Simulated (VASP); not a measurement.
Input of a VASP 6.6.1 run:

The input INCAR:

```
PREC = Accurate
ENCUT = 400
EDIFF = 1E-6
ISMEAR = 0
SIGMA = 0.15
LREAL = F
LASPH = T
NELM = 120
ALGO = Normal
ISIF = 2
LWAVE = F
LCHARG = T
LELF = T
LVHAR = T
NBANDS = 38
GGA_COMPAT = F
NELMDL = -8
```

KPOINTS

```
regular mesh
0
Gamma
  1 1 1
```

POSCAR

```
Al16H
1.0
    8.1000000000      0.0000000000      0.0000000000
    0.0000000000      5.7275650000      0.0000000000
    0.0000000000      0.0000000000     17.2956740000
Al H
16 1
Direct
    0.2500000000      0.2499999564      0.0578179260
    0.7500000000      0.2499999564      0.0578179260
    0.2500000000      0.7500000436      0.0578179260
    0.7500000000      0.7500000436      0.0578179260
    0.0000207407      0.0004157089      0.1254704500
    0.5000303704     -0.0003483156      0.1280001577
    0.0000153086      0.5001343503      0.1274406537
    0.5000366667      0.4998066369      0.1290050333
    0.2495216049      0.2500427319      0.2159571232
    0.7505976543      0.2500526838      0.2160100844
    0.2490775309      0.7493062060      0.2159974801
    0.7510445679      0.7492974763      0.2160520024
    0.0000909877     -0.0002355277      0.2833107863
    0.5000183951     -0.0003518074      0.2860600865
    0.0001313580      0.4977420597      0.2893251226
    0.5000111111      0.4997984309      0.2881261522
    0.0010561728      0.5046835784      0.3819207624
```

Potentials or basis: VASP PAW LDA potentials, release 64 (Al, H).

Run with:

```bash
$ cat potpaw_LDA.64/Al/POTCAR potpaw_LDA.64/H/POTCAR > POTCAR
$ mpirun -np 1 vasp_gam > vasp.out
```

Question: Estimate the largest force.

Answer: 0.860 eV/Å.

Question: What does it give for the band gap on the k mesh?

Answer: Zero (an odd number of electrons rules out a gap without spin polarisation).

Forces on the atoms (eV/Å):
```
Al  -0.117  0.211  0.546
Al   0.118  0.212  0.548
Al  -0.104 -0.208  0.540
Al   0.105 -0.210  0.543
Al  -0.001  0.004 -0.372
Al  -0.001 -0.001  0.103
Al  -0.001 -0.005 -0.046
Al  -0.001  0.006 -0.425
Al  -0.043 -0.117  0.212
Al   0.044 -0.117  0.212
Al  -0.035  0.112  0.217
Al   0.036  0.112  0.217
Al   0.000 -0.003 -0.303
Al   0.000 -0.009 -0.549
Al   0.001  0.007 -0.860
Al   0.000  0.013 -0.588
H   -0.001 -0.007  0.007
```

Caveat: the k points lie up to 1.10 Å⁻¹ apart, too coarse for converged energies and pressures of a metal; there is no dipole correction, which matters where the two faces differ.

The LDA single point behind this (17 atoms in its input) needed 44 s on one MPI rank of Intel Xeon (Emerald Rapids). The host was shared, so the time is rough.
